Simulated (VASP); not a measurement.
# Cs4PbCl6 (R-3c) in VASP: electric field gradients with PBE

Aim: the electric field gradients of Cs4PbCl6 with PBE.

Everything below comes from runs of VASP 6.6.1. Logs are shortened: lines on timing, memory, paths and dates and some standing lists are left out, and cuts for length are marked.

**1. The cell of the first run**

The structure is trigonal, space group R-3c (No. 167). Conventional cell: a = 13.251 Å, b = 13.251 Å, c = 16.747 Å, α = 90.00°, β = 90.00°, γ = 120.00°. Within 4.5 Å of Cs (site symmetry 32) lie 6 Cl at 3.44 Å and 2 Pb at 4.19 Å. Cs (site symmetry 2) has 8 Cl at 3.58 to 3.70 Å and 2 Pb at 4.41 Å within 4.7 Å. Within 3.8 Å of Pb (site symmetry -3) lie 6 Cl at 2.90 Å. Cl (site symmetry 1) has 1 Pb at 2.90 Å and 5 Cs at 3.44 to 3.70 Å and 6 Cl at 3.95 to 4.34 Å within 4.4 Å.

**2. Electric field gradients, PBE**

INCAR

```
PREC = Accurate
ENCUT = 520
EDIFF = 1E-8
ISMEAR = -1
SIGMA = 0.02
LREAL = Auto
LASPH = T
NELM = 100
ALGO = Fast
ISIF = 2
LWAVE = F
LCHARG = F
GGA = PE
LEFG = T
NBANDS = 109
```

KPOINTS

```
regular mesh
0
Gamma
  3 3 3
```

POSCAR

```
Cs4PbCl6
1.0
    6.6256488129      3.8253201257      5.5823007404
   -6.6256488129      3.8253201257      5.5823007404
    0.0000000000     -7.6506402514      5.5823007404
Cs Pb Cl
8 2 12
Direct
    0.2500000000      0.2500000000      0.2500000000
    0.7500000000      0.7500000000      0.7500000000
    0.6228121300      0.2500000000      0.8771878700
    0.8771878700      0.6228121300      0.2500000000
    0.2500000000      0.8771878700      0.6228121300
    0.1228121300      0.3771878700      0.7500000000
    0.7500000000      0.1228121300      0.3771878700
    0.3771878700      0.7500000000      0.1228121300
    0.5000000000      0.5000000000      0.5000000000
    0.0000000000      0.0000000000      0.0000000000
    0.5622241400      0.4263512500      0.2088047400
    0.2088047400      0.5622241400      0.4263512500
    0.4263512500      0.2088047400      0.5622241400
    0.0622241400      0.7088047400      0.9263512500
    0.9263512500      0.0622241400      0.7088047400
    0.7088047400      0.9263512500      0.0622241400
    0.4377758600      0.5736487500      0.7911952600
    0.7911952600      0.4377758600      0.5736487500
    0.5736487500      0.7911952600      0.4377758600
    0.9377758600      0.2911952600      0.0736487500
    0.0736487500      0.9377758600      0.2911952600
    0.2911952600      0.0736487500      0.9377758600
```

Potentials or basis: VASP PAW PBE potentials, release 64 (Cs_sv, Pb_d, Cl).

Launch:

```bash
cat potpaw_PBE.64/Cs_sv/POTCAR potpaw_PBE.64/Pb_d/POTCAR potpaw_PBE.64/Cl/POTCAR > POTCAR
mpirun -np 1 vasp_std > vasp.out
```

OUTCAR:

```text
PREC = Accurate
   ENCUT = 520
   EDIFF = 1E-8
   ISMEAR = -1
   LREAL = Auto
   LASPH = T
   NELM = 100
   ISIF = 2
   GGA = PE

 ion  position               nearest neighbor table
   1  0.250  0.250  0.250-
   2  0.750  0.750  0.750-
   3  0.623  0.250  0.877-
   4  0.877  0.623  0.250-
   5  0.250  0.877  0.623-
   6  0.123  0.377  0.750-
   7  0.750  0.123  0.377-
   8  0.377  0.750  0.123-
   9  0.500  0.500  0.500-  12 2.90  18 2.90  13 2.90  19 2.90  11 2.90  17 2.90
  10  0.000  0.000  0.000-  14 2.90  20 2.90  16 2.90  22 2.90  21 2.90  15 2.90
  11  0.562  0.426  0.209-   9 2.90
  12  0.209  0.562  0.426-   9 2.90
  13  0.426  0.209  0.562-   9 2.90
  14  0.062  0.709  0.926-  10 2.90
  15  0.926  0.062  0.709-  10 2.90
  16  0.709  0.926  0.062-  10 2.90
  17  0.438  0.574  0.791-   9 2.90
  18  0.791  0.438  0.574-   9 2.90
  19  0.574  0.791  0.438-   9 2.90
  20  0.938  0.291  0.074-  10 2.90
  21  0.074  0.938  0.291-  10 2.90
  22  0.291  0.074  0.938-  10 2.90

  LATTYP: Found a trigonal (rhomboedric) cell.
 ALAT       =     9.4707115790
 COS(alpha) =     0.0211377065

  Lattice vectors:

 A1 = (   6.6256488129,   3.8253201257,   5.5823007404)
 A2 = (  -6.6256488129,   3.8253201257,   5.5823007404)
 A3 = (   0.0000000000,  -7.6506402514,   5.5823007404)

Analysis of symmetry for initial positions (statically):
=====================================================================
 Subroutine PRICEL returns:
 Original cell was already a primitive cell.

 Routine SETGRP: Setting up the symmetry group for a
 trigonal (rhombohedral) supercell.

 Subroutine GETGRP returns: Found 12 space group operations
 (whereof  6 operations were pure point group operations)
 out of a pool of 12 trial point group operations.

The static configuration has the point symmetry S_6 .
 The point group associated with its full space group is D_3d.

Analysis of symmetry for dynamics (positions and initial velocities):
=====================================================================
 Subroutine PRICEL returns:
 Original cell was already a primitive cell.

 Routine SETGRP: Setting up the symmetry group for a
 trigonal (rhombohedral) supercell.

 Subroutine GETGRP returns: Found 12 space group operations
 (whereof  6 operations were pure point group operations)
 out of a pool of 12 trial point group operations.

The dynamic configuration has the point symmetry S_6 .
 The point group associated with its full space group is D_3d.

 Subroutine INISYM returns: Found 12 space group operations
 (whereof  6 operations are pure point group operations),
 and found     1 'primitive' translations

----------------------------------------------------------------------------------------

                                     Primitive cell

  volume of cell :     848.9081

  direct lattice vectors                    reciprocal lattice vectors
     6.625648813  3.825320126  5.582300740     0.075464308  0.043569338  0.059712536
    -6.625648813  3.825320126  5.582300740    -0.075464308  0.043569338  0.059712536
     0.000000000 -7.650640251  5.582300740     0.000000000 -0.087138677  0.059712536

  length of vectors
     9.470711579  9.470711579  9.470711579     0.105634918  0.105634918  0.105634918

  position of ions in fractional coordinates (direct lattice)
     0.250000000  0.250000000  0.250000000
     0.750000000  0.750000000  0.750000000
     0.622812130  0.250000000  0.877187870
     0.877187870  0.622812130  0.250000000
     0.250000000  0.877187870  0.622812130
     0.122812130  0.377187870  0.750000000
[... 14 lines left out ...]
     0.073648750  0.937775860  0.291195260
     0.291195260  0.073648750  0.937775860

  ion indices of the primitive-cell ions
[... 77 lines left out ...]
   LREAL  =      T    real-space projection
   EDIFFG = 0.1E-06   stopping-criterion for IOM
   NSW    =      0    number of steps for IOM
   IBRION =     -1    ionic relax: 0-MD 1-quasi-New 2-CG
   NFREE  =      0    steps in history (QN), initial steepest desc. (CG)
   ISIF   =      2    stress and relaxation
   ISYM   =      2    0-nonsym 1-usesym 2-fastsym
   POTIM  = 0.5000    time-step for ionic-motion
   TEBEG  =    0.0;   TEEND  =   0.0 temperature during run
   PSTRESS=    0.0 pullay stress
   NELECT =     184.0000    total number of electrons
   NUPDOWN=      -1.0000    fix difference up-down
   EMIN   =  10.00;   EMAX   =-10.00  energy-range for DOS
   EFERMI =   0.00;   METHOD = LEGACY
   ISMEAR =    -1;   SIGMA  =   0.02  broadening in eV -4-tet -1-fermi 0-gaus
   EFERMI_NEDOS =   21; number of points for ismear=-14 and -15
   IALGO  =     68    algorithm
   IMIX   =      4    mixing-type and parameters
     AMIX     =   0.40;   BMIX     =  1.00
     AMIX_MAG =   1.60;   BMIX_MAG =  1.00
  volume/ion in A,a.u.               =      38.59       260.40
  Fermi-wavevector in a.u.,A,eV,Ry     =   0.983393  1.858344 13.157681  0.967062
  Thomas-Fermi vector in A             =   2.114548
   LORBIT       =      0    0 simple, 1 ext, 2 COOP (PROOUT), +10 PAW based schemes
   GGA     = PE    functional components
   LHFCALC =     F    Hartree Fock is set to
   AEXX    =    0.0000 exact exchange contribution
   IVDW    =     0    specifies the selected vdW correction
   LEPSILON=     F    determine dielectric tensor
   LRPA    =     F    only Hartree local field effects (RPA)
 non-spin polarized calculation
 RMM-DIIS sequential band-by-band and
  energy-cutoff  :      520.00
  volume of cell :      848.91
 maximum number of plane-waves:     22869
 NGX is ok and might be reduce to    70
   NGX = 35   NGY = 35   NGZ = 35

 number of electron     184.0000014 magnetization

 Free energy of the ion-electron system (eV)
  ---------------------------------------------------
  ext. energy  EPLUGINS =         0.00000000
  ---------------------------------------------------
  free energy    TOTEN  =       -75.25030652 eV

  energy without entropy =      -75.25030652  energy(sigma->0) =      -75.25030652

 E-fermi :   0.2524     XC(G=0):  -7.5653

 val. band max:       -0.2213591481   @ k =   0.3333   0.3333   0.3333
 cond. band min:       4.0527979686   @ k =   0.0000   0.0000   0.0000
 fundamental gap:      4.2741571167
 Fermi energy:         0.2523707498

 k-point     1 :       0.0000    0.0000    0.0000
  band No.  band energies     occupation
      1     -19.9595      2.00000
      2     -19.9570      2.00000
      3     -19.8861      2.00000
      4     -19.8790      2.00000
      5     -19.8790      2.00000
      6     -19.8727      2.00000
[... 631 lines left out ...]
    103       5.6479      0.00000
    104       5.7293      0.00000
 [bands above 104 left out]

------------------------ aborting loop because EDIFF is reached ----------------------------------------

  FORCE on cell =-STRESS in cart. coord.  units (eV):
  Direction    XX          YY          ZZ          XY          YZ          ZX
  --------------------------------------------------------------------------------------
  -------------------------------------------------------------------------------------
  Total        3.2030363      3.2030363      2.7421110      0.0000000      0.0000000      0.0000000
  in kB        6.0452152      6.0452152      5.1752930      0.0000000      0.0000000      0.0000000
  external PRESSURE =       5.7552411 kB  Pullay stress =       0.0000000 kB

 VOLUME and BASIS-vectors are now :
 -----------------------------------------------------------------------------
  energy-cutoff  :      520.00
  volume of cell :      848.91
      direct lattice vectors                 reciprocal lattice vectors
     6.625648813  3.825320126  5.582300740     0.075464308  0.043569338  0.059712536
    -6.625648813  3.825320126  5.582300740    -0.075464308  0.043569338  0.059712536
     0.000000000 -7.650640251  5.582300740     0.000000000 -0.087138677  0.059712536

 POSITION                                       TOTAL-FORCE (eV/Angst)
 -----------------------------------------------------------------------------------
      0.00000      0.00000      4.18673         0.000000      0.000000     -0.000000
      0.00000      0.00000     12.56018         0.000000      0.000000     -0.000000
      2.47012     -3.37226      9.76903        -0.004272     -0.007399     -0.000000
      1.68540      3.82532      9.76903         0.008543      0.000000     -0.000000
     -4.15553     -0.45306      9.76903        -0.004272      0.007399     -0.000000
     -1.68540     -3.82532      6.97788        -0.008543      0.000000     -0.000000
[... 14 lines left out ...]
     -5.72540      1.64119      7.27162         0.007914     -0.033315      0.033934
      1.44139     -5.77894      7.27162         0.024895      0.023511      0.033934
 -----------------------------------------------------------------------------------
    total drift:                                0.000000      0.000000     -0.000000

  FREE ENERGIE OF THE ION-ELECTRON SYSTEM (eV)
  ---------------------------------------------------
  free  energy   TOTEN  =       -75.2503065206 eV

  energy  without entropy=      -75.2503065206  energy(sigma->0) =      -75.25030652

 Electric field gradients (V/A^2)
---------------------------------------------------------------------
 ion       V_xx      V_yy      V_zz      V_xy      V_xz      V_yz
---------------------------------------------------------------------
   1      42.166    42.166   -84.331    -0.000     0.000    -0.000
   2      42.166    42.166   -84.331     0.000     0.000    -0.000
   3      -8.343     6.371     1.972    12.743   -21.391    12.350
   4      13.729   -15.701     1.972     0.000     0.000   -24.700
   5      -8.343     6.371     1.972   -12.743    21.391    12.350
   6      13.729   -15.701     1.972     0.000    -0.000   -24.700
[... 14 lines left out ...]
  21     -18.930    14.813     4.117   -12.814    15.641   -30.293
  22      -4.719     0.602     4.117    21.018    18.413    28.692
---------------------------------------------------------------------

 Electric field gradients after diagonalization (V/A^2)
 (convention: |V_zz| > |V_xx| > |V_yy|)
----------------------------------------------------------------------
 ion       V_xx      V_yy      V_zz     asymmetry (V_yy - V_xx)/ V_zz
----------------------------------------------------------------------
   1      42.166    42.166   -84.331       0.000
   2      42.166    42.166   -84.331       0.000
   3      19.368    13.729   -33.097       0.170
   4      19.368    13.729   -33.097       0.170
   5      19.368    13.729   -33.097       0.170
   6      19.368    13.729   -33.097       0.170
[... 14 lines left out ...]
  21     -27.176   -19.122    46.298       0.174
  22     -27.176   -19.122    46.298       0.174
----------------------------------------------------------------------

           NMR quadrupolar parameters

 Cq : quadrupolar parameter    Cq=e*Q*V_zz/h
 eta: asymmetry parameters     (V_yy - V_xx)/ V_zz
 Q  : nuclear electric quadrupole moment in mb (millibarn)
----------------------------------------------------------------------
 ion       Cq(MHz)       eta       Q (mb)
----------------------------------------------------------------------
   1      -0.204       0.000       1.000
   2      -0.204       0.000       1.000
   3      -0.080       0.170       1.000
   4      -0.080       0.170       1.000
   5      -0.080       0.170       1.000
   6      -0.080       0.170       1.000
[... 14 lines left out ...]
  21       0.112       0.174       1.000
  22       0.112       0.174       1.000
----------------------------------------------------------------------
```

Run time: 15 min. Hardware: 1 thread of AMD EPYC 9R45 (Zen 5), shared host; peak memory 0.9 GiB.

Results:

```yaml
Free_energy: -75.2503 eV
Pressure: 0.6 GPa
Largest_force: 0.048 eV/Å
Band_gap_on_the_k_mesh: 4.27 eV
Largest_electric_field_gradient_by_atom: Cs -84.3, -33.1 (each value once); Pb -12.0; Cl +46.3 V/Å²
```

Forces in eV/Å, atoms in the order of the input:
```
Cs   0.000  0.000  0.000
Cs   0.000  0.000  0.000
Cs  -0.004 -0.007  0.000
Cs   0.009  0.000  0.000
Cs  -0.004  0.007  0.000
Cs  -0.009  0.000  0.000
Cs   0.004 -0.007  0.000
Cs   0.004  0.007  0.000
Pb   0.000  0.000  0.000
Pb   0.000  0.000  0.000
Cl   0.008  0.033 -0.034
Cl  -0.033 -0.010 -0.034
Cl   0.025 -0.024 -0.034
Cl   0.033 -0.010 -0.034
Cl  -0.008  0.033 -0.034
Cl  -0.025 -0.024 -0.034
Cl  -0.008 -0.033  0.034
Cl   0.033  0.010  0.034
Cl  -0.025  0.024  0.034
Cl  -0.033  0.010  0.034
Cl   0.008 -0.033  0.034
Cl   0.025  0.024  0.034
```

Stress tensor (GPa, compression positive):
```
0.60 0.00 0.00
0.00 0.60 0.00
0.00 0.00 0.52
```

Electric field gradients, principal values (V/Å²):
```
 atom    least   middle  greatest (by size)
 1 Cs   42.166   42.166             -84.331
 2 Cs   42.166   42.166             -84.331
 3 Cs   13.729   19.368             -33.097
 4 Cs   13.729   19.368             -33.097
 5 Cs   13.729   19.368             -33.097
 6 Cs   13.729   19.368             -33.097
 7 Cs   13.729   19.368             -33.097
 8 Cs   13.729   19.368             -33.097
 9 Pb    5.995    5.995             -11.991
10 Pb    5.995    5.995             -11.991
11 Cl  -19.122  -27.176              46.298
12 Cl  -19.122  -27.176              46.298
13 Cl  -19.122  -27.176              46.298
14 Cl  -19.122  -27.176              46.298
15 Cl  -19.122  -27.176              46.298
16 Cl  -19.122  -27.176              46.298
17 Cl  -19.122  -27.176              46.298
18 Cl  -19.122  -27.176              46.298
19 Cl  -19.122  -27.176              46.298
20 Cl  -19.122  -27.176              46.298
21 Cl  -19.122  -27.176              46.298
22 Cl  -19.122  -27.176              46.298
```

Caveat: without QUAD_EFG the Cq values of the log hold for a quadrupole moment of 1 mb, not for the nuclei; spin-orbit coupling is left out, which moves the levels of the heavy elements; an odd mesh through Γ misses points on the zone boundary, where band edges can lie.
